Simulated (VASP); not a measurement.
# TaAl14N16 (a cell with a defect) in VASP: further runs

The runs below take TaAl14N16 (a cell with a defect) through single point, with PBE0, PBE.

Everything below comes from runs of VASP 6.6.1. Logs are shortened: lines on timing, memory, paths and dates and some standing lists are left out, and cuts for length are marked.

## 1. The cell of the first run

The cell holds a defect, 31 atoms: a = 6.260 Å, b = 6.260 Å, c = 10.035 Å, α = 90.00°, β = 90.00°, γ = 120.00°.

## 2. Single point, PBE0

The input, POSCAR:

```
TaAl14N16
1.0
    6.2595139100      0.0000000600      0.0000000000
   -3.1297570100      5.4208980300      0.0000000000
    0.0000000000      0.0000000000     10.0348065900
Ta N Al
1 16 14
Direct
    0.2897086100      0.2930522000      0.3369718800
    0.3770478400      0.1235398600      0.4648122200
    0.1343301300      0.3486311700      0.1719626500
    0.3282099700      0.1612647800      0.9443116800
    0.1656943900      0.3291927000      0.7570870400
    0.3627664200      0.6199513400      0.4064111100
    0.1367659300      0.8271997500      0.1918566100
    0.3317192300      0.6840532800      0.9531894800
    0.1694386800      0.8191017400      0.6920251400
    0.8584703900      0.1522519800      0.4190730300
    0.6194692800      0.3505383300      0.2158995100
    0.8061771600      0.1719629800      0.9490105500
    0.6747598700      0.3322791400      0.6913513600
    0.8534946100      0.6609249800      0.4519384700
    0.6661163400      0.8522734300      0.1845904500
    0.8213003800      0.6720806600      0.9390704300
    0.6646809900      0.8341207800      0.6864987700
    0.3365320100      0.1612958000      0.7492850600
    0.1543418900      0.3340882700      0.9735866300
    0.3263276200      0.6920570600      0.2174175300
    0.1823223100      0.7988621000      0.5013932600
    0.3356793500      0.6656944100      0.7606186400
    0.1545237300      0.8422965000      1.0051649500
    0.8043206800      0.1801303700      0.2381613600
    0.7097441300      0.3226770800      0.5021741000
    0.8290707900      0.1660379000      0.7581576400
    0.6436563800      0.3396593800      1.0082764100
    0.8270961600      0.6855213000      0.2532384800
    0.6913308700      0.8329410100      0.4946207900
    0.8335035200      0.6636961400      0.7458758700
    0.6624242800      0.8448392700      0.9987491900
```

The input, INCAR.step1:

```
SYSTEM = TaAl14N16
ALGO     = Normal         ! electronic algorithm
EDIFF    = 1E-5           ! SCF threshold, eV
ENCUT    = 520            ! plane-wave cutoff, eV
GGA      = PE             ! functional
GGA_COMPAT= .False.      
ISIF     = 2              ! what is computed and relaxed
ISMEAR   = -1             ! smearing method
LASPH    = .True.         ! aspherical terms in the spheres
LCHARG   = .False.        ! write CHGCAR
LREAL    = Auto         
LWAVE    = .True.         ! write WAVECAR
NBANDS   = 88             ! bands
NELECT   = 134.0        
NELM     = 120            ! most SCF steps
PREC     = Accurate       ! precision mode
SIGMA    = 0.01           ! smearing width, eV
```

The input, INCAR.step2:

```
SYSTEM = TaAl14N16
AEXX     = 0.25           ! exact-exchange fraction
ALGO     = Normal         ! electronic algorithm
EDIFF    = 1E-6           ! SCF threshold, eV
ENCUT    = 520            ! plane-wave cutoff, eV
GGA      = PE             ! functional
GGA_COMPAT= .False.      
ISIF     = 2              ! what is computed and relaxed
ISMEAR   = -1             ! smearing method
ISTART   = 1            
LASPH    = .True.         ! aspherical terms in the spheres
LCHARG   = .False.        ! write CHGCAR
LHFCALC  = .True.         ! exact exchange
LREAL    = Auto         
LWAVE    = .False.        ! write WAVECAR
NBANDS   = 88             ! bands
NELECT   = 134.0        
NELM     = 120            ! most SCF steps
PREC     = Accurate       ! precision mode
PRECFOCK = Fast         
SIGMA    = 0.01           ! smearing width, eV
```

The input, KPOINTS:

```
k-points
0
Gamma
  1 1 1
  0 0 0
```

Potentials or basis: VASP PAW PBE potentials, release 64 (Ta_pv, N, Al).

The run is started by

```
> cat potpaw_PBE.64/Ta_pv/POTCAR potpaw_PBE.64/N/POTCAR potpaw_PBE.64/Al/POTCAR > POTCAR
> cp INCAR.step1 INCAR
> mpirun -np 1 vasp_gam > vasp.out
> cp INCAR.step2 INCAR
> mpirun -np 1 vasp_gam > vasp.out
```

OUTCAR:

```text
SYSTEM = TaAl14N16
   AEXX = 0.25
   EDIFF = 1E-6
   ENCUT = 520
   GGA = PE
   ISIF = 2
   ISMEAR = -1
   ISTART = 1
   LASPH = .True.
   LHFCALC = .True.
   LREAL = Auto
   NELECT = 134.0
   NELM = 120
   PREC = Accurate
   PRECFOCK = Fast

 ion  position               nearest neighbor table
   1  0.290  0.293  0.337-   2 1.91   6 1.99   3 2.04  11 2.26  10 2.52  20 2.68  24 2.93  25 3.03
                            28 3.13  21 3.27  29 3.43
   2  0.377  0.124  0.465-  21 1.81  25 1.85   1 1.91
   3  0.134  0.349  0.172-  24 1.91  20 1.92  19 2.00   1 2.04
   4  0.328  0.161  0.944-  27 1.83  23 1.84  19 1.90  18 1.96
   5  0.166  0.329  0.757-  22 1.82  26 1.83  18 1.84  19 2.17
   6  0.363  0.620  0.406-   1 1.99  20 1.99  29 2.01  21 2.17
   7  0.137  0.827  0.192-  20 1.79  28 1.79  23 1.88
   8  0.332  0.684  0.953-  31 1.85  23 1.89  19 1.91  22 1.94
   9  0.169  0.819  0.692-  22 1.86  30 1.90  21 1.92  18 1.94
  10  0.858  0.152  0.419-  24 1.87  29 1.89  25 1.92   1 2.52
  11  0.619  0.351  0.216-  28 1.87  24 1.94  27 2.09   1 2.26
  12  0.806  0.172  0.949-  31 1.85  27 1.89  19 1.90  26 1.92
  13  0.675  0.332  0.691-  26 1.86  30 1.88  25 1.92  18 1.92
  14  0.853  0.661  0.452-  21 1.86  29 1.86  25 1.91  28 2.01
  15  0.666  0.852  0.185-  24 1.86  31 1.87  20 1.87  28 1.91
  16  0.821  0.672  0.939-  31 1.90  23 1.92  27 1.93  30 1.94
  17  0.665  0.834  0.686-  22 1.93  29 1.93  30 1.93  26 1.94
  18  0.337  0.161  0.749-   5 1.84  13 1.92   9 1.94   4 1.96  19 2.96  26 3.07  27 3.09  23 3.10
                            22 3.10  30 3.13  30 3.13  22 3.16  21 3.17  26 3.19  25 3.20
  19  0.154  0.334  0.974-   4 1.90  12 1.90   8 1.91   3 2.00   5 2.17  26 2.79  22 2.79  18 2.96
                            27 3.07  31 3.08  23 3.10  20 3.12  23 3.20  31 3.20  27 3.23  24 3.27
  20  0.326  0.692  0.217-   7 1.79  15 1.87   3 1.92   6 1.99   1 2.68  23 2.75  31 2.85  24 3.03
                            19 3.12  28 3.13  21 3.16  28 3.18  24 3.24
  21  0.182  0.799  0.501-   2 1.81  14 1.86   9 1.92   6 2.17  25 2.97  22 3.03  29 3.09  30 3.11
                            20 3.16  28 3.17  18 3.17  29 3.19   1 3.27  25 3.29
  22  0.336  0.666  0.761-   5 1.82   9 1.86  17 1.93   8 1.94  19 2.79  31 2.98  21 3.03  18 3.10
                            26 3.11  30 3.13  23 3.13  30 3.14  26 3.15  18 3.16  29 3.29
  23  0.155  0.842  0.005-   4 1.84   7 1.88   8 1.89  16 1.92  20 2.75  28 3.06  27 3.09  31 3.09
                            19 3.10  18 3.10  22 3.13  30 3.13  31 3.17  27 3.17  19 3.20
  24  0.804  0.180  0.238-  15 1.86  10 1.87   3 1.91  11 1.94  27 2.89   1 2.93  25 2.95  31 3.02
                            20 3.03  28 3.10  28 3.17  29 3.21  20 3.24  19 3.27
  25  0.710  0.323  0.502-   2 1.85  14 1.91  13 1.92  10 1.92  24 2.95  21 2.97  26 2.97  29 3.01
                             1 3.03  30 3.08  18 3.20  28 3.20  29 3.25  21 3.29
  26  0.829  0.166  0.758-   5 1.83  13 1.86  12 1.92  17 1.94  19 2.79  25 2.97  31 2.98  18 3.07
                            30 3.10  22 3.11  22 3.15  30 3.16  27 3.18  18 3.19  29 3.21
  27  0.644  0.340  0.008-   4 1.83  12 1.89  16 1.93  11 2.09  24 2.89  19 3.07  23 3.09  18 3.09
                            28 3.09  31 3.11  31 3.16  30 3.17  23 3.17  26 3.18  19 3.23
  28  0.827  0.686  0.253-   7 1.79  11 1.87  15 1.91  14 2.01  29 2.87  23 3.06  27 3.09  24 3.10
                            31 3.10  20 3.13   1 3.13  24 3.17  21 3.17  20 3.18  25 3.20
  29  0.691  0.833  0.495-  14 1.86  10 1.89  17 1.93   6 2.01  28 2.87  25 3.01  30 3.04  21 3.09
                            21 3.19  26 3.21  24 3.21  25 3.25  22 3.29   1 3.43
  30  0.834  0.664  0.746-  13 1.88   9 1.90  17 1.93  16 1.94  29 3.04  25 3.08  26 3.10  21 3.11
                            22 3.13  18 3.13  18 3.13  23 3.13  22 3.14  26 3.16  27 3.17  31 3.18
  31  0.662  0.845  0.999-  12 1.85   8 1.85  15 1.87  16 1.90  20 2.85  22 2.98  26 2.98  24 3.02
                            19 3.08  23 3.09  28 3.10  27 3.11  27 3.16  23 3.17  30 3.18  19 3.20

  LATTYP: Found a hexagonal cell.
 ALAT       =     6.2595139100
 C/A-ratio  =     1.6031287308

  Lattice vectors:

 A1 = (   6.2595139100,   0.0000000600,   0.0000000000)
 A2 = (  -3.1297570100,   5.4208980300,   0.0000000000)
 A3 = (   0.0000000000,   0.0000000000,  10.0348065900)

Analysis of symmetry for initial positions (statically):
=====================================================================
 Subroutine PRICEL returns:
 Original cell was already a primitive cell.

 Routine SETGRP: Setting up the symmetry group for a
 hexagonal supercell.

 Subroutine GETGRP returns: Found  1 space group operations
 (whereof  1 operations were pure point group operations)
 out of a pool of 24 trial point group operations.

The static configuration has the point symmetry C_1 .

[... 119 lines left out ...]

 Subroutine IBZKPT returns following result:
 ===========================================

 Found      1 irreducible k-points:

 Following reciprocal coordinates:
            Coordinates               Weight
  0.000000  0.000000  0.000000      1.000000
   k-points           NKPTS =      1   k-points in BZ     NKDIM =      1   number of bands    NBANDS=     88
   number of dos      NEDOS =    301   number of ions     NIONS =     31
   total plane-waves  NPLWV = 184320
   dimension x,y,z NGX =    48 NGY =   48 NGZ =   80
   dimension x,y,z NGXF=    96 NGYF=   96 NGZF=  160
   ions per type =               1  16  14
   NGX,Y,Z   is equivalent  to a cutoff of  12.75, 12.75, 13.25 a.u.
   NGXF,Y,Z  is equivalent  to a cutoff of  25.50, 25.50, 26.51 a.u.
 SYSTEM =  TaAl14N16
   PREC   = accura    normal or accurate (medium, high low for compatibility)
   ISTART =      1    job   : 0-new  1-cont  2-samecut
   ICHARG =      0    charge: 1-file 2-atom 10-const
   ISPIN  =      1    spin polarized calculation?
   LNONCOLLINEAR =      F non collinear calculations
   LSORBIT =      F    spin-orbit coupling
   LASPH  =      T    aspherical Exc in radial PAW
   ENCUT  =  520.0 eV  38.22 Ry    6.18 a.u.  11.64 11.64 18.66*2*pi/ulx,y,z
   NELM   =    120;   NELMIN=  2; NELMDL=  0     # of ELM steps
   EDIFF  = 0.1E-05   stopping-criterion for ELM
   LREAL  =      T    real-space projection
   EDIFFG = 0.1E-04   stopping-criterion for IOM
   NSW    =      0    number of steps for IOM
   IBRION =     -1    ionic relax: 0-MD 1-quasi-New 2-CG
   NFREE  =      0    steps in history (QN), initial steepest desc. (CG)
   ISIF   =      2    stress and relaxation
   ISYM   =      3    0-nonsym 1-usesym 2-fastsym
   POTIM  = 0.5000    time-step for ionic-motion
   TEBEG  =    0.0;   TEEND  =   0.0 temperature during run
   PSTRESS=    0.0 pullay stress
   NELECT =     134.0000    total number of electrons
   NUPDOWN=      -1.0000    fix difference up-down
   EMIN   =  10.00;   EMAX   =-10.00  energy-range for DOS
   EFERMI =   0.00;   METHOD = LEGACY
   ISMEAR =    -1;   SIGMA  =   0.01  broadening in eV -4-tet -1-fermi 0-gaus
   EFERMI_NEDOS =   21; number of points for ismear=-14 and -15
   IALGO  =     38    algorithm
   IMIX   =      1    mixing-type and parameters
     AMIX     =   0.40;   BMIX     =  1.00
     AMIX_MAG =   1.60;   BMIX_MAG =  1.00
  volume/ion in A,a.u.               =      10.98        74.12
  Fermi-wavevector in a.u.,A,eV,Ry     =   1.199691  2.267088 19.582308  1.439259
  Thomas-Fermi vector in A             =   2.335547
   LORBIT       =      0    0 simple, 1 ext, 2 COOP (PROOUT), +10 PAW based schemes
   GGA     = PE    functional components
   LHFCALC =     T    Hartree Fock is set to
   PRECFOCK=fast      Normal, Fast or Accurate (Low or Medium for compatibility)
   ENCUT4O =  -1.0   cutoff for four orbital integrals eV
   NKREDX  =     1    reduce k-point grid by
   NKREDY  =     1    reduce k-point grid by
   NKREDZ  =     1    reduce k-point grid by
   AEXX    =    0.2500 exact exchange contribution
   HFSCREEN=    0.0000 screening length (either q_TF or 0.3 A-1)
   HFSCREENC=   0.0000 screening length for correlation (either q_TF or 0.3 A-1)
   ENCUTFOCK=  -1.0 apply spherical cutoff to Coloumb kernel
   IVDW    =     0    specifies the selected vdW correction
   LEPSILON=     F    determine dielectric tensor
   LRPA    =     F    only Hartree local field effects (RPA)
 non-spin polarized calculation
  energy-cutoff  :      520.00
  volume of cell :      340.50
 maximum number of plane-waves:      4582
 NGX is ok and might be reduce to    48
  NGX = 24; NGY = 24; NGZ = 40

 number of electron     133.9999999 magnetization

 Free energy of the ion-electron system (eV)
  ---------------------------------------------------
  ext. energy  EPLUGINS =         0.00000000
  ---------------------------------------------------
  free energy    TOTEN  =      -277.39664749 eV

  energy without entropy =     -277.39664749  energy(sigma->0) =     -277.39664749

 E-fermi :   5.2926     XC(G=0):  -8.4976

 val. band max:        4.9131940079   @ k =   0.0000   0.0000   0.0000
 cond. band min:       8.7889389191   @ k =   0.0000   0.0000   0.0000
 fundamental gap:      3.8757449113
 Fermi energy:         5.2925814901

 k-point     1 :       0.0000    0.0000    0.0000
  band No.  band energies     occupation
      1     -32.0261      2.00000
      2     -31.8579      2.00000
      3     -31.7218      2.00000
      4     -12.3204      2.00000
      5     -11.4738      2.00000
      6     -11.2719      2.00000
[... 71 lines left out ...]
     78      12.2150      0.00000
     79      12.4485      0.00000
 [bands above 79 left out]

------------------------ aborting loop because EDIFF is reached ----------------------------------------

  FORCE on cell =-STRESS in cart. coord.  units (eV):
  Direction    XX          YY          ZZ          XY          YZ          ZX
  --------------------------------------------------------------------------------------
  -------------------------------------------------------------------------------------
  Total        4.4368151     16.7156102    -12.6818353      5.8771665     -7.7421961     16.3311492
  in kB       20.8766618     78.6523968    -59.6721707     27.6539851    -36.4295572     76.8433824
  external PRESSURE =      13.2856293 kB  Pullay stress =       0.0000000 kB

 VOLUME and BASIS-vectors are now :
 -----------------------------------------------------------------------------
  energy-cutoff  :      520.00
  volume of cell :      340.50
      direct lattice vectors                 reciprocal lattice vectors
     6.259513910  0.000000060  0.000000000     0.159756813  0.092235641  0.000000000
    -3.129757010  5.420898030  0.000000000    -0.000000002  0.184471279  0.000000000
     0.000000000  0.000000000 10.034806590     0.000000000  0.000000000  0.099653141

 POSITION                                       TOTAL-FORCE (eV/Angst)
 -----------------------------------------------------------------------------------
      0.89625      1.58861      3.38145        -0.034103     -0.018713      0.209200
      1.97349      0.66970      4.66430        -0.087854      0.081622     -0.247700
     -0.25029      1.88989      1.72561        -0.008598      0.047520      0.249623
      1.54972      0.87420      9.47599         0.052267     -0.001699     -0.015526
      0.00687      1.78452      7.59722        -0.033175      0.014176     -0.012926
      0.33044      3.36069      4.07826         0.160625     -0.147407     -0.211263
[... 23 lines left out ...]
      3.14012      3.59783      7.48472         0.011217     -0.019847      0.036178
      1.50231      4.57979     10.02225        -0.021698      0.005561      0.047493
 -----------------------------------------------------------------------------------
    total drift:                                0.000954     -0.005814      0.023113

  FREE ENERGIE OF THE ION-ELECTRON SYSTEM (eV)
  ---------------------------------------------------
  free  energy   TOTEN  =      -277.3966474908 eV

  energy  without entropy=     -277.3966474908  energy(sigma->0) =     -277.39664749
```

It took 7 min on 1 thread of Intel Xeon 8481C, shared host; peak memory 0.49 GiB.

What came out:

* Free energy: -277.3966 eV
* Largest force: 0.304 eV/Å

Forces on the atoms (eV/Å):
```
Ta  -0.034 -0.019  0.209
N   -0.088  0.082 -0.248
N   -0.009  0.048  0.250
N    0.052 -0.002 -0.016
N   -0.033  0.014 -0.013
N    0.161 -0.147 -0.211
N    0.037 -0.082 -0.018
N    0.036  0.035 -0.075
N    0.036 -0.039 -0.021
N   -0.011 -0.032 -0.090
N    0.095  0.177  0.023
N    0.004 -0.044 -0.024
N    0.073 -0.014 -0.016
N    0.002 -0.025 -0.019
N   -0.064 -0.025 -0.032
N   -0.016 -0.003 -0.004
N   -0.003  0.006  0.001
Al  -0.073  0.039  0.106
Al   0.012  0.017 -0.027
Al  -0.109  0.018 -0.013
Al  -0.156  0.129  0.034
Al  -0.033 -0.079  0.077
Al  -0.004  0.021  0.057
Al   0.018 -0.042  0.064
Al  -0.081 -0.013 -0.001
Al   0.044  0.067  0.098
Al  -0.054 -0.031 -0.049
Al   0.112 -0.044 -0.112
Al   0.097  0.001 -0.016
Al   0.011 -0.020  0.036
Al  -0.022  0.006  0.047
```

Levels at points of the mesh, in eV from the Fermi level:
```
           k point  band 65  band 66  band 67  band 68  band 69  band 70
(0.00, 0.00, 0.00)    -0.86    -0.57    -0.38     3.50     4.37     4.97
```

Caveat: the k points lie up to 1.16 Å⁻¹ apart, too coarse for converged energies, forces and pressures; the cell carries a net charge on a neutralising background, which shifts energy and pressure; the cell is charged against a uniform background, so pressure and absolute levels hang on convention; the PAW data sets were made with another functional, which shifts forces and pressure a little; spin-orbit coupling is left out, which moves the levels of the heavy elements.

(Part 1 of 2 ends here.)
